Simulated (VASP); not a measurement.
# Cu (P6_3/mmc) in VASP: further runs

The runs below take Cu through relaxation of shape and atoms at fixed volume, relaxation of cell and atoms, with LDA.

Everything below comes from runs of VASP 6.6.1. Logs are shortened: lines on timing, memory, paths and dates and some standing lists are left out, and cuts for length are marked.

## (1) The cell of the first run

The structure is hexagonal, space group P6_3/mmc (No. 194). Conventional cell: a = 2.468 Å, b = 2.468 Å, c = 4.050 Å, α = 90.00°, β = 90.00°, γ = 120.00°. Cu (site symmetry -6m2) has 12 Cu at 2.47 to 2.48 Å within 3.3 Å.

This isn't the form of Cu at room conditions, which is fcc.

## (2) Relaxation of shape and atoms at fixed volume, LDA (10.68 Å³/atom)

INCAR

```
  ALGO = Fast
  EDIFF = 1E-6
  EDIFFG = -0.001
  ENCUT = 600
  IBRION = 2
  ISIF = 4
  ISMEAR = -1
  LASPH = True
  LCHARG = False
  LREAL = False
  LWAVE = False
  NELM = 80
  NSW = 80
  PREC = Accurate
  SIGMA = 0.15
```

KPOINTS

```
k-points
0
Gamma
  18 18 10
```

POSCAR

```
Cu
1.0
    2.4683727415      0.0000000000      0.0000000000
   -1.2341863707      2.1376735001      0.0000000000
    0.0000000000      0.0000000000      4.0495173083
Cu
2
Direct
    0.3333333333      0.6666666667      0.2500000000
    0.6666666667      0.3333333333      0.7500000000
```

Potentials or basis: VASP PAW LDA potentials, release 64 (Cu).

On the command line:

```console
> cat potpaw_LDA.64/Cu/POTCAR > POTCAR
> mpirun -np 1 vasp_std > vasp.out
```

OUTCAR:

```text
EDIFF = 1E-6
   EDIFFG = -0.001
   ENCUT = 600
   IBRION = 2
   ISIF = 4
   ISMEAR = -1
   LASPH = True
   LREAL = False
   NELM = 80
   NSW = 80
   PREC = Accurate

 ion  position               nearest neighbor table
   1  0.333  0.667  0.250-   2 2.48   2 2.48   2 2.48   2 2.48   2 2.48   2 2.48
   2  0.667  0.333  0.750-   1 2.48   1 2.48   1 2.48   1 2.48   1 2.48   1 2.48

  LATTYP: Found a hexagonal cell.
 ALAT       =     2.4683727415
 C/A-ratio  =     1.6405615085

  Lattice vectors:

 A1 = (   2.4683727415,   0.0000000000,   0.0000000000)
 A2 = (  -1.2341863707,   2.1376735001,   0.0000000000)
 A3 = (   0.0000000000,   0.0000000000,   4.0495173083)

Analysis of symmetry for initial positions (statically):
=====================================================================
 Subroutine PRICEL returns:
 Original cell was already a primitive cell.

 Routine SETGRP: Setting up the symmetry group for a
 hexagonal supercell.

 Subroutine GETGRP returns: Found 24 space group operations
 (whereof 12 operations were pure point group operations)
 out of a pool of 24 trial point group operations.

The static configuration has the point symmetry D_3d.
 The point group associated with its full space group is D_6h.

Analysis of symmetry for dynamics (positions and initial velocities):
=====================================================================
 Subroutine PRICEL returns:
 Original cell was already a primitive cell.

 Routine SETGRP: Setting up the symmetry group for a
 hexagonal supercell.

 Subroutine GETGRP returns: Found 24 space group operations
 (whereof 12 operations were pure point group operations)
 out of a pool of 24 trial point group operations.

The dynamic configuration has the point symmetry D_3d.
 The point group associated with its full space group is D_6h.

 Subroutine INISYM returns: Found 24 space group operations
 (whereof 12 operations are pure point group operations),
 and found     1 'primitive' translations

----------------------------------------------------------------------------------------

                                     Primitive cell

  volume of cell :      21.3676

  direct lattice vectors                    reciprocal lattice vectors
     2.468372742  0.000000000  0.000000000     0.405125200  0.233899143  0.000000000
    -1.234186371  2.137673500  0.000000000     0.000000000  0.467798286  0.000000000
     0.000000000  0.000000000  4.049517308     0.000000000  0.000000000  0.246943012

  length of vectors
     2.468372742  2.468372741  4.049517308     0.467798286  0.467798286  0.246943012

  position of ions in fractional coordinates (direct lattice)
     0.333333333  0.666666667  0.250000000
     0.666666667  0.333333333  0.750000000

  ion indices of the primitive-cell ions
   primitive index   ion index
                 1           1
                 2           2

----------------------------------------------------------------------------------------

 KPOINTS: k-points

Automatic generation of k-mesh.
 Grid dimensions read from file:
 generate k-points for:   18   18   10

 Generating k-lattice:

  Cartesian coordinates                     Fractional coordinates (reciprocal lattice)
     0.022506956  0.012994397  0.000000000     0.055555556  0.000000000  0.000000000
     0.000000000  0.025988794  0.000000000     0.000000000  0.055555556  0.000000000
     0.000000000  0.000000000  0.024694301     0.000000000  0.000000000  0.100000000

  Length of vectors
     0.025988794  0.025988794  0.024694301

  Shift w.r.t. Gamma in fractional coordinates (k-lattice)
     0.000000000  0.000000000  0.000000000

 Subroutine IBZKPT returns following result:
 ===========================================

 Found    222 irreducible k-points:

 Following reciprocal coordinates:
            Coordinates               Weight
  0.000000  0.000000  0.000000      1.000000
  0.055556  0.000000  0.000000      6.000000
  0.111111  0.000000  0.000000      6.000000
  0.166667  0.000000  0.000000      6.000000
  0.222222  0.000000  0.000000      6.000000
  0.277778  0.000000  0.000000      6.000000
[... 16 lines left out ...]
  0.333333  0.111111  0.000000     12.000000
  0.388889  0.111111  0.000000     12.000000
 [... further k-points ...]
   k-points           NKPTS =    222   k-points in BZ     NKDIM =    222   number of bands    NBANDS=     15
   number of dos      NEDOS =    301   number of ions     NIONS =      2
   total plane-waves  NPLWV =  12800
   dimension x,y,z NGX =    20 NGY =   20 NGZ =   32
   dimension x,y,z NGXF=    40 NGYF=   40 NGZF=   64
   ions per type =               2
   NGX,Y,Z   is equivalent  to a cutoff of  13.47, 13.47, 13.14 a.u.
   NGXF,Y,Z  is equivalent  to a cutoff of  26.94, 26.94, 26.27 a.u.
 SYSTEM =  unknown system
   PREC   = accura    normal or accurate (medium, high low for compatibility)
   ISTART =      0    job   : 0-new  1-cont  2-samecut
   ICHARG =      2    charge: 1-file 2-atom 10-const
   ISPIN  =      1    spin polarized calculation?
   LNONCOLLINEAR =      F non collinear calculations
   LSORBIT =      F    spin-orbit coupling
   LASPH  =      T    aspherical Exc in radial PAW
   ENCUT  =  600.0 eV  44.10 Ry    6.64 a.u.   4.93  4.93  8.09*2*pi/ulx,y,z
   NELM   =     80;   NELMIN=  2; NELMDL= -5     # of ELM steps
   EDIFF  = 0.1E-05   stopping-criterion for ELM
   LREAL  =      F    real-space projection
   EDIFFG = -.1E-02   stopping-criterion for IOM
   NSW    =     80    number of steps for IOM
   IBRION =      2    ionic relax: 0-MD 1-quasi-New 2-CG
   NFREE  =      1    steps in history (QN), initial steepest desc. (CG)
   ISIF   =      4    stress and relaxation
   ISYM   =      2    0-nonsym 1-usesym 2-fastsym
   POTIM  = 0.5000    time-step for ionic-motion
   TEBEG  =    0.0;   TEEND  =   0.0 temperature during run
   PSTRESS=    0.0 pullay stress
   NELECT =      22.0000    total number of electrons
   NUPDOWN=      -1.0000    fix difference up-down
   EMIN   =  10.00;   EMAX   =-10.00  energy-range for DOS
   EFERMI =   0.00;   METHOD = LEGACY
   ISMEAR =    -1;   SIGMA  =   0.15  broadening in eV -4-tet -1-fermi 0-gaus
   EFERMI_NEDOS =   21; number of points for ismear=-14 and -15
   IALGO  =     68    algorithm
   IMIX   =      4    mixing-type and parameters
     AMIX     =   0.40;   BMIX     =  1.00
     AMIX_MAG =   1.60;   BMIX_MAG =  1.00
  volume/ion in A,a.u.               =      10.68        72.10
  Fermi-wavevector in a.u.,A,eV,Ry     =   1.653093  3.123893 37.180861  2.732716
  Thomas-Fermi vector in A             =   2.741590
   LORBIT       =      0    0 simple, 1 ext, 2 COOP (PROOUT), +10 PAW based schemes
   GGA     = CA    functional components
   LHFCALC =     F    Hartree Fock is set to
   AEXX    =    0.0000 exact exchange contribution
   IVDW    =     0    specifies the selected vdW correction
   LEPSILON=     F    determine dielectric tensor
   LRPA    =     F    only Hartree local field effects (RPA)
 conjugate gradient relaxation of ions
 non-spin polarized calculation
 RMM-DIIS sequential band-by-band and
  energy-cutoff  :      600.00
  volume of cell :       21.37
 maximum number of plane-waves:       756
 NGX is ok and might be reduce to    20

--------------------------------------- Ionic step        1  -------------------------------------------

 number of electron      21.9999995 magnetization

 Free energy of the ion-electron system (eV)
  ---------------------------------------------------
  ext. energy  EPLUGINS =         0.00000000
  ---------------------------------------------------
  free energy    TOTEN  =        -9.41083984 eV

  energy without entropy =       -9.36346112  energy(sigma->0) =       -9.38715048

------------------------ aborting loop because EDIFF is reached ----------------------------------------

  FORCE on cell =-STRESS in cart. coord.  units (eV):
  Direction    XX          YY          ZZ          XY          YZ          ZX
  --------------------------------------------------------------------------------------
  -------------------------------------------------------------------------------------
  Total        0.6490751      0.6490751      0.6360038      0.0000000     -0.0000000     -0.0000000
  in kB       48.6687473     48.6687473     47.6886379      0.0000000     -0.0000000     -0.0000000
  external PRESSURE =      48.3420442 kB  Pullay stress =       0.0000000 kB

 VOLUME and BASIS-vectors are now :
 -----------------------------------------------------------------------------
  energy-cutoff  :      600.00
  volume of cell :       21.37
      direct lattice vectors                 reciprocal lattice vectors
     2.468372742  0.000000000  0.000000000     0.405125200  0.233899143  0.000000000
    -1.234186371  2.137673500  0.000000000     0.000000000  0.467798286  0.000000000
     0.000000000  0.000000000  4.049517308     0.000000000  0.000000000  0.246943012
[... 145 lines left out ...]
 POSITION                                       TOTAL-FORCE (eV/Angst)
 -----------------------------------------------------------------------------------
     -0.00000      1.42529      1.01214         0.000000     -0.000000      0.000000
      1.23433      0.71264      3.03641        -0.000000      0.000000     -0.000000
 -----------------------------------------------------------------------------------
    total drift:                                0.000000     -0.000000      0.000000

  FREE ENERGIE OF THE ION-ELECTRON SYSTEM (eV)
  ---------------------------------------------------
  free  energy   TOTEN  =        -9.4108420294 eV

  energy  without entropy=       -9.3634869715  energy(sigma->0) =       -9.38716450

--------------------------------------- Ionic step        6  -------------------------------------------

 number of electron      21.9999996 magnetization

 Free energy of the ion-electron system (eV)
  ---------------------------------------------------
  ext. energy  EPLUGINS =         0.00000000
  ---------------------------------------------------
  free energy    TOTEN  =        -9.41084185 eV

  energy without entropy =       -9.36348790  energy(sigma->0) =       -9.38716487

 E-fermi :   8.6448     XC(G=0): -13.6994

 val. band max:        8.6087582022   @ k =   0.2222   0.2222   0.5000
 cond. band min:       8.6565298397   @ k =   0.4444   0.0000   0.5000
 fundamental gap:      0.0477716375
 Fermi energy:         8.6448474470

 k-point     1 :       0.0000    0.0000    0.0000
  band No.  band energies     occupation
      1      -1.4741      2.00000
      2       2.9305      2.00000
      3       5.2347      2.00000
      4       5.3242      2.00000
      5       5.3242      2.00000
      6       5.5651      2.00000
      7       5.5651      2.00000
      8       5.9195      2.00000
      9       5.9195      2.00000
     10       6.7821      1.99999
     11       6.7821      1.99999
     12       7.3428      1.99966
     13      12.8539      0.00000
     14      30.9849      0.00000
     15      31.9450      0.00000
[... 397 lines left out ...]
 k-point    24 :       0.3889    0.1111    0.0000
  band No.  band energies     occupation
      1       3.2916      2.00000
      2       3.6760      2.00000
      3       3.8222      2.00000
      4       4.9258      2.00000
      5       5.1825      2.00000
      6       5.3560      2.00000
      7       5.5971      2.00000
      8       6.7475      1.99999
      9       6.8843      1.99998
     10       6.8974      1.99998
     11       8.4116      1.65127
     12      11.7415      0.00000
     13      16.5254      0.00000
     14      17.0612      0.00000
     15      19.9153      0.00000

 [... further k-points ...]

------------------------ aborting loop because EDIFF is reached ----------------------------------------

  FORCE on cell =-STRESS in cart. coord.  units (eV):
  Direction    XX          YY          ZZ          XY          YZ          ZX
  --------------------------------------------------------------------------------------
  -------------------------------------------------------------------------------------
  Total        0.6408803      0.6408803      0.6384551      0.0000000     -0.0000000      0.0000000
  in kB       48.0542857     48.0542857     47.8724403      0.0000000     -0.0000000      0.0000000
  external PRESSURE =      47.9936705 kB  Pullay stress =       0.0000000 kB

 VOLUME and BASIS-vectors are now :
 -----------------------------------------------------------------------------
  energy-cutoff  :      600.00
  volume of cell :       21.37
      direct lattice vectors                 reciprocal lattice vectors
     2.468646742  0.000000000 -0.000000000     0.405080234  0.233873182  0.000000000
    -1.234323371  2.137910792  0.000000000    -0.000000000  0.467746364  0.000000000
    -0.000000000 -0.000000000  4.048618427     0.000000000 -0.000000000  0.246997838

 POSITION                                       TOTAL-FORCE (eV/Angst)
 -----------------------------------------------------------------------------------
     -0.00000      1.42527      1.01215         0.000000     -0.000000      0.000000
      1.23432      0.71264      3.03646        -0.000000      0.000000     -0.000000
 -----------------------------------------------------------------------------------
    total drift:                                0.000000     -0.000000      0.000000

  FREE ENERGIE OF THE ION-ELECTRON SYSTEM (eV)
  ---------------------------------------------------
  free  energy   TOTEN  =        -9.4108418470 eV

  energy  without entropy=       -9.3634879018  energy(sigma->0) =       -9.38716487

 reached required accuracy - stopping structural energy minimisation
```

It took 3.1 min on 1 thread of Oxide Virtual Turin-like, shared host; peak memory 0.16 GiB.

What came out:

| Quantity | Value |
| --- | --- |
| Free energy | -9.4108 eV |
| Energy gained by relaxing | 0.0 meV/atom |
| Ionic steps | 6 |
| Pressure after relaxing | 4.8 GPa |
| Band gap on the k mesh | zero (bands 11 and 12 overlap by 6.46 eV) |

Final structure:
```yaml
crystal:
  lattice:
    - [2.46865, 0.00000, 0.00000]
    - [-1.23432, 2.13791, 0.00000]
    - [0.00000, 0.00000, 4.04862]
  atoms:
    - { symbol: Cu, position: [0.33333, 0.66667, 0.25000] }
    - { symbol: Cu, position: [0.66667, 0.33333, 0.75000] }
```

Levels at points of the mesh, in eV from the Fermi level:
```tsv
k point	band 8	band 9	band 10	band 11	band 12	band 13	band 14	band 15
(0.00, 0.00, 0.00)	-2.73	-2.73	-1.86	-1.86	-1.30	4.21	22.34	23.30
(0.50, 0.00, 0.00)	-1.75	-1.70	-1.63	0.02	1.78	8.22	8.67	11.38
(0.00, 0.00, 0.50)	-3.36	-2.12	-2.12	-2.12	-2.12	13.21	13.21	23.05
(0.50, 0.00, 0.50)	-2.08	-1.68	-1.68	0.41	0.41	5.41	5.41	17.16
```

(Continued in part 2 of 2.)

The gap in the log of VASP goes by the Fermi energy; the results here count the filled bands.